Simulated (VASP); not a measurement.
Wanted: the native input for a VASP 6.6.1 run.

```yaml
Task: single point
Functional: PBE
Dispersion: D3(BJ)
Potentials_or_basis: VASP PAW PBE potentials, release 64 (Pt, S)
Cutoff: 400 eV
k_mesh: 15 × 15 × 1
Occupations: gaussian, width 0.1 eV
Spin: no spin polarisation
Dipole_correction: yes
Further_INCAR_settings: ALGO = Normal; EDIFF = 1e-06; NBANDS = 18; NELMDL = -8
```

The structure of PtS2 lies in POSCAR:

```
PtS2
1.0
    3.6000000000      0.0000000000      0.0000000000
   -1.8000000000      3.1176914536      0.0000000000
    0.0000000000      0.0000000000     32.0000000000
Pt S
1 2
Direct
    0.0000000000      0.0000000000      0.5000000000
    0.3333333333      0.6666666667      0.5423750000
    0.3333333333      0.6666666667      0.4576250000
```

The input as run:

INCAR

```
ALGO = Normal
DIPOL = 0.5 0.5 0.500
EDIFF = 1E-6
ENCUT = 400
GGA = PE
GGA_COMPAT = F
IDIPOL = 3
ISIF = 2
ISMEAR = 0
IVDW = 12
LASPH = T
LCHARG = T
LDIPOL = T
LELF = T
LREAL = F
LVACPOTAV = T
LVHAR = T
LWAVE = F
NBANDS = 18
NELM = 120
NELMDL = -8
PREC = Accurate
SIGMA = 0.1
```

KPOINTS

```
k-points
0
Gamma
  15 15 1
```

Potentials or basis: VASP PAW PBE potentials, release 64 (Pt, S).

Launch:

```bash
$ cat potpaw_PBE.64/Pt/POTCAR potpaw_PBE.64/S/POTCAR > POTCAR
$ mpirun -np 1 vasp_std > vasp.out
```

Results of the run:

```
Largest force                   : 0.504 eV/Å
Band gap on the k mesh          : zero (bands 11 and 12 overlap by 0.41 eV)
Dispersion energy per atom      : -0.259 eV
Work function of the upper face : 5.17 eV
Work function of the lower face : 5.17 eV
```

Caveat: spin-orbit coupling is left out, which moves the levels of the heavy elements.

It took 110 s on 1 thread of Intel Xeon 8481C, on a shared host, peak memory 0.39 GiB.
